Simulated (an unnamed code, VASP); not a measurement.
## TaN in VASP and in the unnamed code

```xyz
6
Lattice="5.1850 0.0000 0.0000 -2.5925 4.4903 0.0000 0.0000 0.0000 2.9080" Properties=species:S:1:pos:R:3 pbc="T T T"
Ta    0.0000    0.0000    0.0000
Ta    0.0000    2.9936    1.4540
Ta    2.5925    1.4968    1.4540
N     2.5925    0.0000    0.0000
N     1.2963    2.2452    0.0000
N    -1.2963    2.2452    0.0000
```

Alike in both runs: task single point; functional LDA; k mesh 4 × 4 × 7; occupations gaussian, width 0.05 eV; collinear spin; Hubbard terms Ta d U = 1.0 eV.

|  | VASP | unnamed code |
| --- | --- | --- |
| version | VASP 6.6.1 | unnamed code |
| potentials or method | VASP PAW LDA potentials, release 64 (Ta_pv, N) | scalar-relativistic, plane waves, PAW |
| plane-wave cutoff (eV) | 520 | 420 |
| valence electrons in the cell | 48 | 54 |

```tsv
	VASP	unnamed code	unnamed code less VASP
gap on the k mesh at the Fermi level (eV)	none	none	-
pressure (GPa)	-0.1	-3.9	-3.79
traceless stress, the component that is largest in VASP (GPa)	-1.81	-3.14	-1.330
net moment per atom (μB)	0.00	0.00	0.000
```

LDA's correlation is that of Perdew and Zunger in VASP and of Perdew and Wang (1992) in the unnamed code. The programs project onto different local orbitals, so the same U acts differently, and such runs can settle in different states. A gap of «none» marks a metal or a gap that the smearing closes. VASP's potentials hold 48 valence electrons a cell and the unnamed code's 54, so a difference there can come from the potentials and not from the codes. The unnamed code's warnings: filled band counts differ across k points, seeded moment not kept.

Neither program's run includes spin-orbit coupling.

How long it took:

|  | VASP | unnamed code |
| --- | --- | --- |
| wall time | not given | 2.9 s |
| run on | 1 core | 4 threads |
| processor | AMD EPYC 7571 | Arm Neoverse V2 |
| launch command | `mpirun -np 1 vasp_std > vasp.out` | `dft run input.yaml --threads 4 --pin off --max-ram 6144MiB --backend cpu --events-out ev --progress --plain --runs-dir out` |

Each time is that of a single run on a shared host, so it is rough. A time includes anything else that the run computed. The unnamed code was a development build. These times show the scale of the cost.
